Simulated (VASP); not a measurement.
A run of VASP 6.6.1:

File INCAR:

```
ALGO = Normal ; EDIFF = 1E-6
ENCUT = 750 ; GGA = PE
GGA_COMPAT = False ; ISIF = 2
ISMEAR = 0 ; LASPH = True
LCHARG = False ; LREAL = False
LWAVE = False ; NBANDS = 13
NELM = 120 ; PREC = Accurate
SIGMA = 0.01
```

File KPOINTS:

```
k-points
0
Gamma
  4 4 4
```

POSCAR

```
Li2Se
1.0
    0.0000000000      2.9935210614      2.9935210614
    2.9935210614      0.0000000000      2.9935210614
    2.9935210614      2.9935210614      0.0000000000
Se Li
1 2
Direct
    0.0000000000      0.0000000000      0.0000000000
    0.2500000000      0.2500000000      0.2500000000
    0.7500000000      0.7500000000      0.7500000000
```

Potentials or basis: VASP PAW PBE potentials, release 64 (Se, Li_sv).

The run is started by

```bash
$ cat potpaw_PBE.64/Se/POTCAR potpaw_PBE.64/Li_sv/POTCAR > POTCAR
$ mpirun -np 1 vasp_std > vasp.out
```

Hardware: 1 thread of Intel Xeon 8259CL (shared host).

Question: How long does it take, and how much memory?

Answer: Run time: 29 s on 1 thread of Intel Xeon 8259CL (shared host), peak memory 0.23 GiB. Counts: scf iterations 14, k points 8.
